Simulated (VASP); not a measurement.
# ZnSnN2 (P1) in VASP: single point with PBEsol

Aim: the single point of ZnSnN2 with PBEsol.

Program: VASP 6.6.1. These are calculated values, not measurements. Logs are shortened: lines on timing, memory, paths and dates and some standing lists are left out, and cuts for length are marked.

## (1) The cell of the first run

The typed cell holds 32 atoms: a = 11.626 Å, b = 6.797 Å, c = 5.494 Å, α = 90.00°, β = 89.92°, γ = 90.20°.

## (2) Single point, PBEsol

File INCAR:

```
SYSTEM = ZnSnN2
ALGO = Normal
EDIFF = 1E-6
ENCUT = 600
GGA = PS
GGA_COMPAT = .FALSE.
ISIF = 2
ISMEAR = 0
KPAR = 4
LASPH = .TRUE.
LCHARG = .FALSE.
LREAL = Auto
LWAVE = .FALSE.
NBANDS = 166
NELM = 120
PREC = Accurate
SIGMA = 0.05
```

File KPOINTS:

```
k-points
0
G
  2 3 4
  0 0 0
```

File POSCAR:

```
ZnSnN2
1.0
   11.6259961055     -0.0199873532      0.0079585398
   -0.0115013320      6.7967113047      0.0000868576
    0.0037252652      0.0000706543      5.4940802615
Zn Sn N
8 8 16
Direct
    0.2939961012      0.8780456065      0.9887625743
    0.4450653243      0.3753988241      0.5095005414
    0.3007815329      0.3729368945      0.9938053120
    0.2180736551      0.6182119995      0.5018645445
    0.0577320756      0.1206437907      1.0022200558
    0.5160433318      0.6177210585      0.9964775258
    0.9674437294      0.8774019101      0.5110032746
    0.5151375483      0.1299333907      0.9980756110
    0.2145921594      0.1306437590      0.5022195155
    0.0622500308      0.6341001933      1.0029040998
    0.4483210025      0.8700921713      0.5062166087
    0.8025023493      0.8754250581      1.0035223221
    0.6912354782      0.1209808345      0.5019712239
    0.9707706870      0.3736649092      0.5014524606
    0.7932013821      0.3765346827      0.9945150795
    0.6925832276      0.6281644142      0.5022331836
    0.2889429579      0.3783589934      0.3605739445
    0.2204390301      0.6232443883      0.8655102144
    0.4625289381      0.8734951006      0.8771265545
    0.0392154518      0.1202224651      0.3718635170
    0.2854112928      0.8718880893      0.3620102606
    0.2132288671      0.1264783687      0.8759186660
    0.4648174808      0.3733252331      0.8633647274
    0.0379275700      0.6312298872      0.3786234893
    0.7886847536      0.3740768330      0.3828358436
    0.7100362826      0.6286940434      0.8826032836
    0.9671321592      0.8773625025      0.8797084762
    0.5315410349      0.1242144649      0.3663135020
    0.7905515012      0.8758896892      0.3870785842
    0.7135067723      0.1220648648      0.8809717062
    0.9635628002      0.3785520494      0.8836459648
    0.5327434922      0.6210035304      0.3651154127
```

Potentials or basis: VASP PAW PBE potentials, release 64 (Zn, Sn_d, N).

Launch:

```bash
cat potpaw_PBE.64/Zn/POTCAR potpaw_PBE.64/Sn_d/POTCAR potpaw_PBE.64/N/POTCAR > POTCAR
mpirun -np 4 vasp_std > vasp.out
```

OUTCAR:

```text
SYSTEM = ZnSnN2
   EDIFF = 1E-6
   ENCUT = 600
   GGA = PS
   ISIF = 2
   ISMEAR = 0
   LASPH = .TRUE.
   LREAL = Auto
   NELM = 120
   PREC = Accurate

 ion  position               nearest neighbor table
   1  0.294  0.878  0.989-  22 2.03  18 2.04  19 2.05  21 2.05  10 3.16  11 3.20   9 3.31  11 3.36

   2  0.445  0.375  0.510-  23 1.96  17 1.99  32 2.11  28 2.13   9 3.15  16 3.35  13 3.35  11 3.36

   3  0.301  0.373  0.994-  17 2.02  23 2.04  22 2.06  18 2.07   8 2.99   6 3.00  10 3.30   9 3.32
                             9 3.39
   4  0.218  0.618  0.502-  17 1.99  18 2.00  21 2.04  24 2.20  11 3.17  10 3.29  10 3.30   9 3.31
                            14 3.32
   5  0.058  0.121  0.002-  22 1.94  20 2.04  27 2.07  31 2.17   9 3.30   9 3.30  10 3.31  14 3.39
                            12 3.40  14 3.40
   6  0.516  0.618  0.996-  23 1.91  19 1.96  32 2.03  26 2.34   3 3.00  11 3.29  11 3.38  16 3.40

   7  0.967  0.877  0.511-  20 2.00  24 2.00  27 2.03  29 2.17  12 3.31   9 3.34  10 3.36  14 3.37
                            12 3.39
   8  0.515  0.130  0.998-  23 1.91  19 1.96  28 2.03  30 2.39   3 2.99  11 3.32  11 3.39
   9  0.215  0.131  0.502-  17 2.04  22 2.05  21 2.09  20 2.16   2 3.15  11 3.25  14 3.29   5 3.30
                             5 3.30   1 3.31   4 3.31   3 3.32   7 3.34   3 3.39
  10  0.062  0.634  0.003-  18 1.99  24 2.08  27 2.10  31 2.18   1 3.16   4 3.29   4 3.30   3 3.30
                             5 3.31   7 3.36  14 3.43  12 3.44  14 3.44  15 3.58
  11  0.448  0.870  0.506-  19 2.04  21 2.05  32 2.11  28 2.12   4 3.17   1 3.20   9 3.25  16 3.29
                             6 3.29  13 3.29   8 3.32   2 3.36   1 3.36   6 3.38   8 3.39
  12  0.803  0.875  0.004-  27 2.03  30 2.09  26 2.10  29 2.11   7 3.31   7 3.39  15 3.39   5 3.40
                            15 3.41  10 3.44  16 3.46  13 3.46  16 3.47  13 3.48
  13  0.691  0.121  0.502-  28 2.00  30 2.10  29 2.13  25 2.16  11 3.29   2 3.35  16 3.35  15 3.43
                            16 3.45  12 3.46  12 3.48  15 3.49  14 3.67
  14  0.971  0.374  0.501-  20 2.03  24 2.03  31 2.10  25 2.22   9 3.29   4 3.32   7 3.37   5 3.39
                             5 3.40  15 3.40  10 3.43  10 3.44  15 3.47  13 3.67  16 3.67
  15  0.793  0.377  0.995-  30 2.06  26 2.06  31 2.07  25 2.13  12 3.39  14 3.40  12 3.41  16 3.41
                            13 3.43  14 3.47  16 3.48  13 3.49  10 3.58
  16  0.693  0.628  0.502-  32 2.01  26 2.10  29 2.13  25 2.16  11 3.29   2 3.35  13 3.35   6 3.40
                            15 3.41  13 3.45  12 3.46  12 3.47  15 3.48  14 3.67
  17  0.289  0.378  0.361-   4 1.99   2 1.99   3 2.02   9 2.04
  18  0.220  0.623  0.866-  10 1.99   4 2.00   1 2.04   3 2.07
  19  0.463  0.873  0.877-   8 1.96   6 1.96  11 2.04   1 2.05
  20  0.039  0.120  0.372-   7 2.00  14 2.03   5 2.04   9 2.16
  21  0.285  0.872  0.362-   4 2.04   1 2.05  11 2.05   9 2.09
  22  0.213  0.126  0.876-   5 1.94   1 2.03   9 2.05   3 2.06
[... 8 lines left out ...]
  31  0.964  0.379  0.884-  15 2.07  14 2.10   5 2.17  10 2.18
  32  0.533  0.621  0.365-  16 2.01   6 2.03  11 2.11   2 2.11

  LATTYP: Found a triclinic cell.
 ALAT       =    12.8520470492
 B/A-ratio  =     0.4274868824
 C/A-ratio  =     0.5288434605
 COS(alpha) =     0.0000244920
 COS(beta)  =     0.0030964063
 COS(gamma) =     0.4262542932

  Lattice vectors:

[... 198 lines left out ...]
     AMIX     =   0.40;   BMIX     =  1.00
     AMIX_MAG =   1.60;   BMIX_MAG =  1.00
  volume/ion in A,a.u.               =      13.57        91.55
  Fermi-wavevector in a.u.,A,eV,Ry     =   1.427792  2.698135 27.736684  2.038589
  Thomas-Fermi vector in A             =   2.547923
   LORBIT       =      0    0 simple, 1 ext, 2 COOP (PROOUT), +10 PAW based schemes
   GGA     = PS    functional components
   LHFCALC =     F    Hartree Fock is set to
   AEXX    =    0.0000 exact exchange contribution
   IVDW    =     0    specifies the selected vdW correction
   LEPSILON=     F    determine dielectric tensor
   LRPA    =     F    only Hartree local field effects (RPA)
 non-spin polarized calculation
 Gauss-broadening in eV      SIGMA  =   0.05
  energy-cutoff  :      600.00
  volume of cell :      434.13
 maximum number of plane-waves:     14530
 NGX is ok and might be reduce to    96
   NGX = 47   NGY = 27   NGZ = 21

 number of electron     287.9999991 magnetization

 Free energy of the ion-electron system (eV)
  ---------------------------------------------------
  ext. energy  EPLUGINS =         0.00000000
  ---------------------------------------------------
  free energy    TOTEN  =      -181.68092600 eV

  energy without entropy =     -181.67596085  energy(sigma->0) =     -181.67844343

 E-fermi :   6.1672     XC(G=0): -11.2810

 val. band max:        6.1404206854   @ k =   0.0000   0.0000   0.0000
 cond. band min:       6.1708653891   @ k =   0.0000  -0.0000   0.2500
 fundamental gap:      0.0304447037
 Fermi energy:         6.1672223804

 k-point     1 :       0.0000    0.0000    0.0000
  band No.  band energies     occupation
      1     -16.8799      2.00000
      2     -16.8353      2.00000
      3     -16.7923      2.00000
      4     -16.6875      2.00000
      5     -16.6282      2.00000
      6     -16.5970      2.00000
[... 2215 lines left out ...]
    155       9.3938      0.00000
    156       9.5130      0.00000
 [bands above 156 left out]

------------------------ aborting loop because EDIFF is reached ----------------------------------------

  FORCE on cell =-STRESS in cart. coord.  units (eV):
  Direction    XX          YY          ZZ          XY          YZ          ZX
  --------------------------------------------------------------------------------------
  -------------------------------------------------------------------------------------
  Total        0.5804994      0.7078150      0.7136536     -0.0036589     -0.0054186      0.0097488
  in kB        2.1423472      2.6122084      2.6337558     -0.0135032     -0.0199975      0.0359783
  external PRESSURE =       2.4627705 kB  Pullay stress =       0.0000000 kB

 VOLUME and BASIS-vectors are now :
 -----------------------------------------------------------------------------
  energy-cutoff  :      600.00
  volume of cell :      434.13
      direct lattice vectors                 reciprocal lattice vectors
    11.625996106 -0.019987353  0.007958540     0.086014425  0.000145554 -0.000058324
    -0.011501332  6.796711305  0.000086858     0.000252947  0.147130408 -0.000002064
     0.003725265  0.000070654  5.494080261    -0.000124602 -0.000002537  0.182014171

 POSITION                                       TOTAL-FORCE (eV/Angst)
 -----------------------------------------------------------------------------------
      3.41158      5.96202      5.43476        -0.000317     -0.001009      0.001751
      5.17191      2.54262      2.80281         0.011049     -0.001998     -0.011882
      3.49630      2.52880      5.46247        -0.002600      0.001440     -0.001560
      2.53008      4.19749      2.75907        -0.012357      0.004715     -0.002203
      0.66981      0.81883      0.01267        -0.021299      0.000777      0.003052
      5.99613      4.18823      5.47889         0.018642      0.016248      0.012733
[... 24 lines left out ...]
     11.20132      2.55371      4.86252        -0.004476      0.006946      0.000860
      6.18789      4.21016      2.01027         0.002122      0.010749      0.006886
 -----------------------------------------------------------------------------------
    total drift:                                0.018655     -0.001800     -0.027499

  FREE ENERGIE OF THE ION-ELECTRON SYSTEM (eV)
  ---------------------------------------------------
  free  energy   TOTEN  =      -181.6809260010 eV

  energy  without entropy=     -181.6759608546  energy(sigma->0) =     -181.67844343
```

Run time: 11 min. Hardware: 4 MPI ranks of Intel Xeon Platinum 8375C at 2.90GHz (Ice Lake), shared host; peak memory 1.1 GiB.

What came out:

| Item | Value |
| --- | --- |
| Free energy | -181.6809 eV |
| Pressure | 0.2 GPa |
| Largest force | 0.030 eV/Å |
| Band gap on the k mesh | zero (bands 144 and 145 overlap by 0.03 eV) |

Forces in eV/Å, atoms in the order of the input:
```
Zn   0.000 -0.001  0.002
Zn   0.011 -0.002 -0.012
Zn  -0.003  0.001 -0.002
Zn  -0.012  0.005 -0.002
Zn  -0.021  0.001  0.003
Zn   0.019  0.016  0.013
Zn  -0.011  0.001  0.004
Zn   0.018 -0.016  0.013
Sn   0.005 -0.003  0.002
Sn   0.016  0.010 -0.002
Sn  -0.005 -0.004 -0.003
Sn   0.008  0.001 -0.005
Sn  -0.011 -0.003  0.004
Sn   0.015  0.006 -0.002
Sn  -0.013 -0.001 -0.007
Sn  -0.009 -0.001  0.002
N   -0.019 -0.022 -0.008
N   -0.012 -0.005  0.010
N    0.005 -0.001 -0.022
N    0.006  0.022  0.008
N    0.001  0.018  0.006
N    0.019  0.004 -0.022
N    0.001  0.000 -0.013
N   -0.005 -0.022 -0.015
N    0.006  0.000  0.005
N    0.000  0.002  0.004
N   -0.010 -0.015  0.019
N    0.002 -0.008  0.008
N   -0.001  0.001 -0.001
N    0.002 -0.002  0.004
N   -0.004  0.007  0.001
N    0.002  0.011  0.007
```

Levels at points of the mesh, in eV from the Fermi level:
```tsv
k point	band 141	band 142	band 143	band 144	band 145	band 146	band 147	band 148
(0.00, 0.00, 0.00)	-0.91	-0.43	-0.39	-0.03	0.04	0.78	1.02	1.65
(0.50, 0.00, 0.00)	-0.77	-0.40	-0.08	0.03	0.07	0.51	1.05	1.79
(0.00, 0.00, 0.50)	-0.98	-0.89	-0.59	-0.26	0.47	0.74	0.95	1.06
(0.50, 0.00, 0.50)	-1.01	-0.87	-0.85	-0.27	0.67	0.93	1.10	1.18
```

Caveat: semilocal functionals underestimate gaps, and a narrow one can read as zero; the PAW data sets were made with another functional, which shifts forces and pressure a little; spin-orbit coupling is left out, which moves the levels of the heavy elements.

The gap in the log of VASP goes by the Fermi energy; the results here count the filled bands.